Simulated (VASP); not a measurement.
YZn7Ga15O32 (a cell with a defect), 55 atoms in the cell. The cell holds a defect, 55 atoms: a = 8.340 Å, b = 8.340 Å, c = 8.340 Å, α = 90.00°, β = 90.00°, γ = 90.00°. 

- Program: VASP 6.6.1
- Task: single point
- Functional: PBEsol
- Potentials or basis: VASP PAW PBE potentials, release 64 (Zn, Ga_d, O, Y_sv)
- Cutoff: 520 eV
- k mesh: 1 × 1 × 1, shifted
- Occupations: fermi-dirac, width 0.05 eV
- Spin: no spin polarisation
- Dipole correction: no
- Further INCAR settings: LREAL = Auto; ALGO = Normal; EDIFF = 1e-06; NBANDS = 274; ISYM = 0

Potentials or basis: VASP PAW PBE potentials, release 64 (Zn, Ga_d, O, Y_sv).

Launch:

```sh
$ cat potpaw_PBE.64/Zn/POTCAR potpaw_PBE.64/Ga_d/POTCAR potpaw_PBE.64/O/POTCAR potpaw_PBE.64/Y_sv/POTCAR > POTCAR
$ mpirun -np 1 vasp_std > vasp.out
```

Hardware: 1 thread of Intel Xeon 8259CL, with other jobs on the host.

Question: Estimate the wall time of this run.

Answer: It took 68 min on 1 thread of Intel Xeon 8259CL (shared host), peak memory 0.86 GiB. Counts: scf iterations 25, k points 4.
